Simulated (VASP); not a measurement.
# Ta (I4_1/amd) in VASP: further runs

Ta is run at these levels: LDA; tasks: single point.

All numbers are computed with VASP 6.6.1; they aren't measurements. Logs are shortened: lines on timing, memory, paths and dates and some standing lists are left out, and cuts for length are marked.

**1. The cell of the first run**

It takes space group I4_1/amd (No. 141, tetragonal). The conventional cell has a = 4.992 Å, b = 4.992 Å, c = 2.687 Å, α = 90.00°, β = 90.00°, γ = 90.00°. Ta (site symmetry -4m2) has 10 Ta at 2.58 to 3.21 Å within 3.4 Å.

**2. Single point, LDA**

Input file INCAR:

```
SYSTEM = Ta
PREC = Accurate ; ENCUT = 520
EDIFF = 1E-6 ; ISMEAR = -1
SIGMA = 0.08 ; LREAL = .False.
LASPH = .True. ; NELM = 100
ALGO = Normal ; ISIF = 2
LWAVE = .False. ; LCHARG = .False.
GGA = CA ; NBANDS = 18
```

Input file KPOINTS:

```
Automatic mesh
0
Gamma
  16 16 16
  0 0 0
```

Input file POSCAR:

```
Ta
1.0
   -2.4957534489      2.4957534489      1.3436318329
    2.4957534489     -2.4957534489      1.3436318329
    2.4957534489      2.4957534489     -1.3436318329
Ta
2
Direct
   -0.3750000000     -0.1250000000     -0.2500000000
    0.3750000000      0.1250000000      0.2500000000
```

Potentials or basis: VASP PAW LDA potentials, release 64 (Ta_pv).

Started as:

```
$ cat potpaw_LDA.64/Ta_pv/POTCAR > POTCAR
$ mpirun -np 1 vasp_std > vasp.out
```

OUTCAR:

```text
SYSTEM = Ta
   PREC = Accurate
   ENCUT = 520
   EDIFF = 1E-6
   ISMEAR = -1
   LREAL = .False.
   LASPH = .True.
   NELM = 100
   ISIF = 2
   GGA = CA

 ion  position               nearest neighbor table
   1  0.625  0.875  0.750-   2 2.58   2 2.58   2 2.58   2 2.58   2 3.21   2 3.21   2 3.21   2 3.21

   2  0.375  0.125  0.250-   1 2.58   1 2.58   1 2.58   1 2.58   1 3.21   1 3.21   1 3.21   1 3.21

  LATTYP: Found a body centered tetragonal cell.
 ALAT       =     4.9915068978
 C/A-ratio  =     0.5383672147

  Lattice vectors:

 A1 = (  -2.4957534489,   2.4957534489,   1.3436318329)
 A2 = (   2.4957534489,  -2.4957534489,   1.3436318329)
 A3 = (   2.4957534489,   2.4957534489,  -1.3436318329)

Analysis of symmetry for initial positions (statically):
=====================================================================
 Subroutine PRICEL returns:
 Original cell was already a primitive cell.

 Routine SETGRP: Setting up the symmetry group for a
 body centered tetragonal supercell.

 Subroutine GETGRP returns: Found 16 space group operations
 (whereof  4 operations were pure point group operations)
 out of a pool of 16 trial point group operations.

The static configuration has the point symmetry C_2h.
 The point group associated with its full space group is D_4h.

Analysis of symmetry for dynamics (positions and initial velocities):
=====================================================================
 Subroutine PRICEL returns:
 Original cell was already a primitive cell.

 Routine SETGRP: Setting up the symmetry group for a
 body centered tetragonal supercell.

 Subroutine GETGRP returns: Found 16 space group operations
 (whereof  4 operations were pure point group operations)
 out of a pool of 16 trial point group operations.

The dynamic configuration has the point symmetry C_2h.
 The point group associated with its full space group is D_4h.

 Subroutine INISYM returns: Found 16 space group operations
 (whereof  4 operations are pure point group operations),
 and found     1 'primitive' translations

----------------------------------------------------------------------------------------

                                     Primitive cell

  volume of cell :      33.4768

  direct lattice vectors                    reciprocal lattice vectors
    -2.495753449  2.495753449  1.343631833     0.000000000  0.200340302  0.372125747
     2.495753449 -2.495753449  1.343631833     0.200340302  0.000000000  0.372125747
     2.495753449  2.495753449 -1.343631833     0.200340302  0.200340302  0.000000000

  length of vectors
     3.776627736  3.776627736  3.776627736     0.422627269  0.422627269  0.283323972

  position of ions in fractional coordinates (direct lattice)
     0.625000000  0.875000000  0.750000000
     0.375000000  0.125000000  0.250000000

  ion indices of the primitive-cell ions
   primitive index   ion index
                 1           1
                 2           2

----------------------------------------------------------------------------------------

 KPOINTS: Automatic mesh

Automatic generation of k-mesh.
 Grid dimensions read from file:
 generate k-points for:   16   16   16

 Generating k-lattice:

  Cartesian coordinates                     Fractional coordinates (reciprocal lattice)
     0.000000000  0.012521269  0.023257859     0.062500000  0.000000000 -0.000000000
     0.012521269  0.000000000  0.023257859     0.000000000  0.062500000 -0.000000000
     0.012521269  0.012521269  0.000000000     0.000000000  0.000000000  0.062500000

  Length of vectors
     0.026414204  0.026414204  0.017707748

  Shift w.r.t. Gamma in fractional coordinates (k-lattice)
     0.000000000  0.000000000  0.000000000

 Subroutine IBZKPT returns following result:
 ===========================================

 Found    349 irreducible k-points:

 Following reciprocal coordinates:
            Coordinates               Weight
  0.000000  0.000000  0.000000      1.000000
  0.062500  0.000000  0.000000      8.000000
  0.125000  0.000000  0.000000      8.000000
  0.187500 -0.000000  0.000000      8.000000
  0.250000  0.000000  0.000000      8.000000
  0.312500  0.000000  0.000000      8.000000
[... 16 lines left out ...]
 -0.125000  0.062500  0.000000     16.000000
 -0.062500  0.062500  0.000000      4.000000
 [... further k-points ...]
   k-points           NKPTS =    349   k-points in BZ     NKDIM =    349   number of bands    NBANDS=     18
   number of dos      NEDOS =    301   number of ions     NIONS =      2
   total plane-waves  NPLWV =  21952
   dimension x,y,z NGX =    28 NGY =   28 NGZ =   28
   dimension x,y,z NGXF=    56 NGYF=   56 NGZF=   56
   ions per type =               2
   NGX,Y,Z   is equivalent  to a cutoff of  12.33, 12.33, 12.33 a.u.
   NGXF,Y,Z  is equivalent  to a cutoff of  24.65, 24.65, 24.65 a.u.
 SYSTEM =  Ta
   PREC   = accura    normal or accurate (medium, high low for compatibility)
   ISTART =      0    job   : 0-new  1-cont  2-samecut
   ICHARG =      2    charge: 1-file 2-atom 10-const
   ISPIN  =      1    spin polarized calculation?
   LNONCOLLINEAR =      F non collinear calculations
   LSORBIT =      F    spin-orbit coupling
   LASPH  =      T    aspherical Exc in radial PAW
   ENCUT  =  520.0 eV  38.22 Ry    6.18 a.u.   7.02  7.02  7.02*2*pi/ulx,y,z
   NELM   =    100;   NELMIN=  2; NELMDL= -5     # of ELM steps
   EDIFF  = 0.1E-05   stopping-criterion for ELM
   LREAL  =      F    real-space projection
   EDIFFG = 0.1E-04   stopping-criterion for IOM
   NSW    =      0    number of steps for IOM
   IBRION =     -1    ionic relax: 0-MD 1-quasi-New 2-CG
   NFREE  =      0    steps in history (QN), initial steepest desc. (CG)
   ISIF   =      2    stress and relaxation
   ISYM   =      2    0-nonsym 1-usesym 2-fastsym
   POTIM  = 0.5000    time-step for ionic-motion
   TEBEG  =    0.0;   TEEND  =   0.0 temperature during run
   PSTRESS=    0.0 pullay stress
   NELECT =      22.0000    total number of electrons
   NUPDOWN=      -1.0000    fix difference up-down
   EMIN   =  10.00;   EMAX   =-10.00  energy-range for DOS
   EFERMI =   0.00;   METHOD = LEGACY
   ISMEAR =    -1;   SIGMA  =   0.08  broadening in eV -4-tet -1-fermi 0-gaus
   EFERMI_NEDOS =   21; number of points for ismear=-14 and -15
   IALGO  =     38    algorithm
   IMIX   =      4    mixing-type and parameters
     AMIX     =   0.40;   BMIX     =  1.00
     AMIX_MAG =   1.60;   BMIX_MAG =  1.00
  volume/ion in A,a.u.               =      16.74       112.96
  Fermi-wavevector in a.u.,A,eV,Ry     =   1.423316  2.689676 27.563050  2.025827
  Thomas-Fermi vector in A             =   2.543926
   LORBIT       =      0    0 simple, 1 ext, 2 COOP (PROOUT), +10 PAW based schemes
   GGA     = CA    functional components
   LHFCALC =     F    Hartree Fock is set to
   AEXX    =    0.0000 exact exchange contribution
   IVDW    =     0    specifies the selected vdW correction
   LEPSILON=     F    determine dielectric tensor
   LRPA    =     F    only Hartree local field effects (RPA)
 non-spin polarized calculation
  energy-cutoff  :      520.00
  volume of cell :       33.48
 maximum number of plane-waves:       921
   NGX = 15   NGY = 15   NGZ = 15

 number of electron      21.9999996 magnetization

 Free energy of the ion-electron system (eV)
  ---------------------------------------------------
  ext. energy  EPLUGINS =         0.00000000
  ---------------------------------------------------
  free energy    TOTEN  =       -23.91328199 eV

  energy without entropy =      -23.87228460  energy(sigma->0) =      -23.89278329

 E-fermi :   6.4550     XC(G=0): -13.0943

 val. band max:        6.4549278667   @ k =  -0.2500   0.5000   0.1875
 cond. band min:       6.4586928385   @ k =   0.5000   0.5000   0.0000
 fundamental gap:      0.0037649718
 Fermi energy:         6.4549768303

 k-point     1 :       0.0000    0.0000    0.0000
  band No.  band energies     occupation
      1     -28.1659      2.00000
      2     -28.1659      2.00000
      3     -26.5216      2.00000
      4     -26.5005      2.00000
      5     -26.4984      2.00000
      6     -26.4984      2.00000
[... 10 lines left out ...]
     17      13.5671      0.00000
     18      13.7818      0.00000

 k-point     2 :       0.0625    0.0000    0.0000
  band No.  band energies     occupation
      1     -28.1605      2.00000
      2     -28.1420      2.00000
      3     -26.5994      2.00000
      4     -26.5641      2.00000
      5     -26.4944      2.00000
      6     -26.4935      2.00000
[... 10 lines left out ...]
     17      13.6911      0.00000
     18      13.9880      0.00000

 k-point     3 :       0.1250    0.0000    0.0000
  band No.  band energies     occupation
      1     -28.1449      2.00000
      2     -28.0745      2.00000
      3     -26.7779      2.00000
      4     -26.7334      2.00000
      5     -26.5275      2.00000
      6     -26.4830      2.00000
[... 10 lines left out ...]
     17      14.0679      0.00000
     18      15.2098      0.00000

 k-point     4 :       0.1875   -0.0000    0.0000
  band No.  band energies     occupation
      1     -28.1213      2.00000
      2     -27.9769      2.00000
      3     -27.0395      2.00000
      4     -26.9588      2.00000
      5     -26.5917      2.00000
      6     -26.4661      2.00000
[... 10 lines left out ...]
     17      14.3269      0.00000
     18      16.7117      0.00000

 k-point     5 :       0.2500    0.0000    0.0000
  band No.  band energies     occupation
      1     -28.0928      2.00000
      2     -27.8809      2.00000
      3     -27.3329      2.00000
      4     -27.1898      2.00000
      5     -26.6746      2.00000
      6     -26.4464      2.00000
[... 10 lines left out ...]
     17      14.2344      0.00000
     18      17.3419      0.00000

 k-point     6 :       0.3125    0.0000    0.0000
  band No.  band energies     occupation
      1     -28.0637      2.00000
      2     -27.8677      2.00000
      3     -27.5934      2.00000
      4     -27.3375      2.00000
      5     -26.7670      2.00000
      6     -26.4271      2.00000
[... 10 lines left out ...]
     17      13.9217      0.00000
     18      16.8980      0.00000

 k-point     7 :       0.3750   -0.0000    0.0000
  band No.  band energies     occupation
      1     -28.0385      2.00000
      2     -27.9937      2.00000
      3     -27.7836      2.00000
      4     -27.3224      2.00000
      5     -26.8620      2.00000
      6     -26.4110      2.00000
[... 10 lines left out ...]
     17      13.4694      0.00000
     18      16.7322      0.00000

 k-point     8 :       0.4375    0.0000    0.0000
  band No.  band energies     occupation
      1     -28.1229      2.00000
      2     -28.0214      2.00000
      3     -27.9074      2.00000
      4     -27.2357      2.00000
      5     -26.9519      2.00000
      6     -26.4004      2.00000
[... 10 lines left out ...]
     17      14.0638      0.00000
     18      17.2634      0.00000
[... 229 lines left out ...]
     17      13.3925      0.00000
     18      16.4940      0.00000

 k-point    20 :      -0.3125    0.0625    0.0000
  band No.  band energies     occupation
      1     -28.0991      2.00000
      2     -27.7962      2.00000
      3     -27.3786      2.00000
      4     -27.1550      2.00000
      5     -26.7706      2.00000
      6     -26.4486      2.00000
[... 10 lines left out ...]
     17      13.8315      0.00000
     18      16.7034      0.00000

 k-point    21 :      -0.2500    0.0625    0.0000
  band No.  band energies     occupation
      1     -28.1248      2.00000
      2     -27.8903      2.00000
      3     -27.0963      2.00000
      4     -26.9474      2.00000
      5     -26.6614      2.00000
      6     -26.4676      2.00000
[... 10 lines left out ...]
     17      13.9495      0.00000
     18      16.1385      0.00000

 k-point    22 :      -0.1875    0.0625   -0.0000
  band No.  band energies     occupation
      1     -28.1443      2.00000
      2     -28.0057      2.00000
      3     -26.8448      2.00000
      4     -26.7299      2.00000
      5     -26.5678      2.00000
      6     -26.4800      2.00000
[... 10 lines left out ...]
     17      13.5820      0.00000
     18      14.8721      0.00000

 k-point    23 :      -0.1250    0.0625    0.0000
  band No.  band energies     occupation
      1     -28.1544      2.00000
      2     -28.0996      2.00000
      3     -26.6678      2.00000
      4     -26.5678      2.00000
      5     -26.5231      2.00000
      6     -26.4652      2.00000
[... 10 lines left out ...]
     17      13.4193      0.00000
     18      13.6914      0.00000

 k-point    24 :      -0.0625    0.0625    0.0000
  band No.  band energies     occupation
      1     -28.1542      2.00000
      2     -28.1530      2.00000
      3     -26.5789      2.00000
      4     -26.5198      2.00000
      5     -26.4990      2.00000
      6     -26.4586      2.00000
[... 10 lines left out ...]
     17      13.3430      0.00000
     18      13.6368      0.00000

 [... further k-points ...]
[... 5 lines left out ...]
  --------------------------------------------------------------------------------------
  -------------------------------------------------------------------------------------
  Total        4.6216460      4.6216460      4.6234707      0.0000000      0.0000000      0.0000000
  in kB      221.1890496    221.1890496    221.2763811      0.0000000      0.0000000      0.0000000
  external PRESSURE =     221.2181601 kB  Pullay stress =       0.0000000 kB

 VOLUME and BASIS-vectors are now :
 -----------------------------------------------------------------------------
  energy-cutoff  :      520.00
  volume of cell :       33.48
      direct lattice vectors                 reciprocal lattice vectors
    -2.495753449  2.495753449  1.343631833     0.000000000  0.200340302  0.372125747
     2.495753449 -2.495753449  1.343631833     0.200340302  0.000000000  0.372125747
     2.495753449  2.495753449 -1.343631833     0.200340302  0.200340302  0.000000000

 POSITION                                       TOTAL-FORCE (eV/Angst)
 -----------------------------------------------------------------------------------
      2.49575      1.24788      1.00772         0.000000      0.000000     -0.000000
      0.00000      1.24788      0.33591        -0.000000     -0.000000      0.000000
 -----------------------------------------------------------------------------------
    total drift:                                0.000000      0.000000     -0.000000

  FREE ENERGIE OF THE ION-ELECTRON SYSTEM (eV)
  ---------------------------------------------------
  free  energy   TOTEN  =       -23.9132819902 eV

  energy  without entropy=      -23.8722845989  energy(sigma->0) =      -23.89278329
```

Run time: 78 s. Hardware: 1 thread of Intel Xeon 6975P-C (Granite Rapids), shared host; peak memory 0.27 GiB.

Results:

```yaml
Free_energy: -23.9133 eV
Pressure: 22.1 GPa
Band_gap_on_the_k_mesh: zero (bands 11 and 12 overlap by 1.73 eV)
```

Levels at points of the mesh, in eV from the Fermi level:
| k point | band 8 | band 9 | band 10 | band 11 | band 12 | band 13 | band 14 | band 15 |
| --- | --- | --- | --- | --- | --- | --- | --- | --- |
| (0.00, 0.00, 0.00) | -5.38 | -2.97 | -2.68 | -1.47 | 3.40 | 3.40 | 3.54 | 3.54 |
| (0.50, 0.00, 0.00) | -4.38 | -2.61 | -1.58 | 0.62 | 0.95 | 1.08 | 3.28 | 4.89 |
| (0.50, 0.50, 0.00) | -4.80 | -2.08 | -2.08 | 0.00 | 0.00 | 1.67 | 1.67 | 4.95 |
| (0.50, 0.50, 0.50) | -4.67 | -1.38 | -1.38 | 0.35 | 0.35 | 2.53 | 2.53 | 4.37 |

Caveat: the cell stands under pressure; spin-orbit coupling is left out, which moves the levels of the heavy elements.

(Part 1 of 2 ends here.)
